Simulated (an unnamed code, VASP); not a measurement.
# CaF2: VASP beside the unnamed code

```
Ca F
1.0
     0.00000    2.72450    2.72450
     2.68354    0.00000    2.72450
     2.68354    2.72450    0.00000
Ca F
1 2
Direct
  0.00777 0.99223 0.99223
  0.24612 0.25388 0.25388
  0.74612 0.75388 0.75388
```

Alike in both runs: task single point; functional PBE; k mesh 8 × 8 × 8; occupations gaussian, width 0.02 eV; non-collinear spin, spin-orbit coupling.

|  | VASP | unnamed code |
| --- | --- | --- |
| version | VASP 6.6.1 | unnamed code |
| potentials or method | VASP PAW PBE potentials, release 64 (Ca_sv, F), cutoff 520 eV | scalar-relativistic, plane waves, PAW |
| valence electrons in the cell | 24 | 24 |

|  | VASP | unnamed code | unnamed code less VASP |
| --- | --- | --- | --- |
| pressure (GPa) | 4.7 | 4.4 | -0.33 |
| traceless stress, the component that is largest in VASP (GPa) | 1.13 | 1.14 | +0.017 |
| rms of the force components (eV/Å) | 0.130 | 0.124 | -0.0068 |

Atom by atom the forces differ by 0.007 eV/Å (rms over components). The unnamed code's warnings: force scf threshold loose, stress scf threshold loose.

Cost of the runs:

- unnamed code: 27 s of wall time on 1 thread (processor not recorded), started by `dft run input.yaml --threads 1 --pin off --max-ram 1331MiB --backend cpu --events-out ev --progress --plain --runs-dir out`.

Each run was timed once on a shared host, so it is rough. A time includes anything else that the run computed. The unnamed code was a development build.
